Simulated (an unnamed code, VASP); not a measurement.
Two plane-wave programs on ZnH5

```xyz
6
Lattice="-3.3280 3.3280 2.0485 3.3280 -3.3280 2.0485 3.3280 3.3280 -2.0485" Properties=species:S:1:pos:R:3 pbc="T T T"
Zn    0.0000    0.0000    2.0485
H     3.6995    0.0000    0.0000
H     2.9565    0.0000    0.0000
H     0.0000    2.9565    0.0000
H     0.0000    3.6995    0.0000
H     0.0000    0.0000    0.0000
```

Alike in both runs: functional PBE; k mesh 12 × 12 × 12; occupations gaussian, width 0.1 eV; no spin polarisation.

The unnamed code relaxed the structure, and its values are those at the end. VASP's run is a single point on that final structure, the one shown.

|  | VASP | unnamed code |
| --- | --- | --- |
| version | VASP 6.6.1 | unnamed code |
| potentials or method | VASP PAW PBE potentials, release 64 (Zn, H) | scalar-relativistic, plane waves, PAW |
| plane-wave cutoff (eV) | 520 | 420 |
| valence electrons in the cell | 17 | 17 |

|  | VASP | unnamed code | unnamed code less VASP |
| --- | --- | --- | --- |
| gap on the k mesh at the Fermi level (eV) | none | none | - |
| pressure (GPa) | -0.1 | 0.0 | +0.13 |
| rms of the force components (eV/Å) | 0.006 | 0.001 | -0.0057 |

A gap of «none» marks a metal or a gap that the smearing closes.

Run times:

|  | unnamed code | VASP |
| --- | --- | --- |
| wall time | 101 s | not given |
| run on | 1 thread | 1 core |
| processor | Arm Neoverse N1 | Intel Xeon 8259CL |
| launch command | `dft run input.yaml --threads 1 --pin off --max-ram 2560MiB --backend cpu --events-out ev --progress --plain --runs-dir out` | `mpirun -np 1 vasp_std > vasp.out` |

Each run was timed once on a host shared with other jobs, which can slow it. The unnamed code's time covers its whole relaxation, of 4 steps. The unnamed code was a development build. These times show the scale of the cost.
